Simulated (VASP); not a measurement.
Here is a VASP 6.6.1 calculation.

The input INCAR:

```
PREC = Accurate ; ENCUT = 520
EDIFF = 1E-7 ; ISMEAR = 0
SIGMA = 0.15 ; LREAL = False
LASPH = True ; NELM = 100
ALGO = Normal ; ISIF = 2
LWAVE = False ; LCHARG = False
GGA = PS ; NBANDS = 16
```

File KPOINTS:

```
regular mesh
0
Gamma
  16 16 16
```

File POSCAR:

```
CoSi2
1.0
    0.0000000000      2.6562539604      2.6562539604
    2.6562539604      0.0000000000      2.6562539604
    2.6562539604      2.6562539604      0.0000000000
Co Si
1 2
Direct
    0.0000000000      0.0000000000     -0.0475730640
    0.2500000000      0.2500000000      0.2999133454
    0.7500000000      0.7500000000      0.7999133454
```

Potentials or basis: VASP PAW PBE potentials, release 64 (Co, Si).

Run with:

```sh
$ cat potpaw_PBE.64/Co/POTCAR potpaw_PBE.64/Si/POTCAR > POTCAR
$ mpirun -np 1 vasp_std > vasp.out
```

Task: Estimate the pressure.

Result: 12.3 GPa.

Task: What does it give for the band gap on the k mesh?

Result: Zero (an odd number of electrons rules out a gap without spin polarisation).

Task: Predict the largest force.

Result: 5.527 eV/Å.

Forces on the atoms (eV/Å):
```
Co   3.908  3.908  0.000
Si  -1.954 -1.954  1.679
Si  -1.954 -1.954 -1.679
```

Caveat: the cell differs from its parent crystal (atoms displaced along a vibrational mode); the cell stands under pressure; the PAW data sets were made with another functional, which shifts forces and pressure a little; the run has no spin polarisation. Spin polarisation is off, so any magnetic state and its effect on volume and gap are missing.

Cost: the PBEsol single point behind this (3 atoms in its input) took 2.4 min (wall time) on one MPI rank of Intel Xeon 6975P-C (Granite Rapids). The host was shared with other jobs.
